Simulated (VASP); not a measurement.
Here is a VASP 6.6.1 calculation.

Contents of INCAR:

```
SYSTEM = Al2B3P5
ALGO = Normal ; EDIFF = 1E-6
ENCUT = 520 ; GGA = PE
ISIF = 2 ; ISMEAR = 0
LASPH = .TRUE. ; LCHARG = .FALSE.
LREAL = .FALSE. ; LWAVE = .FALSE.
NBANDS = 31 ; NELM = 80
PREC = Accurate ; SIGMA = 0.1
```

The input KPOINTS:

```
k-points
0
G
  8 8 8
  0 0 0
```

Contents of POSCAR:

```
Al2B3P5
1.0
   -1.7613700300      1.7613700300     12.4547669400
    1.7613700300     -1.7613700300     12.4547669400
    1.7613700300      1.7613700300    -12.4547669400
Al B P
2 3 5
Direct
    0.4000000000      0.4000000000      0.0000000000
    0.6000000000      0.6000000000      0.0000000000
    0.0000000000      0.0000000000      0.0000000000
    0.8000000000      0.8000000000      0.0000000000
    0.2000000000      0.2000000000      0.0000000000
    0.3500000000      0.8500000000      0.5000000000
    0.7500000000      0.2500000000      0.5000000000
    0.1500000000      0.6500000000      0.5000000000
    0.5500000000      0.0500000000      0.5000000000
    0.9500000000      0.4500000000      0.5000000000
```

Potentials or basis: VASP PAW PBE potentials, release 64 (Al, B, P).

Run with:

```sh
$ cat potpaw_PBE.64/Al/POTCAR potpaw_PBE.64/B/POTCAR potpaw_PBE.64/P/POTCAR > POTCAR
$ mpirun -np 1 vasp_std > vasp.out
```

Question: What does it give for the pressure?

Answer: 3.8 GPa.

Question: Estimate the largest force.

Answer: 4.751 eV/Å.

Forces in eV/Å, atoms in the order of the input:
```
Al   0.000  0.000 -0.004
Al   0.000  0.000  0.004
B    0.000  0.000  0.000
B    0.000  0.000 -0.342
B    0.000  0.000  0.342
P    0.000  0.000 -4.751
P    0.000  0.000  0.000
P    0.000  0.000  4.751
P    0.000  0.000 -4.690
P    0.000  0.000  4.690
```

Caveat: the cell stands under pressure; forces of over 1 eV/Å act on the atoms, so gaps and moduli don't describe the material at rest.

The PBE single point behind this (10 atoms in its input) needed 59 min of wall time on one MPI rank of Intel Xeon Platinum 8259CL (Skylake/Cascade Lake). The host was shared with other jobs.
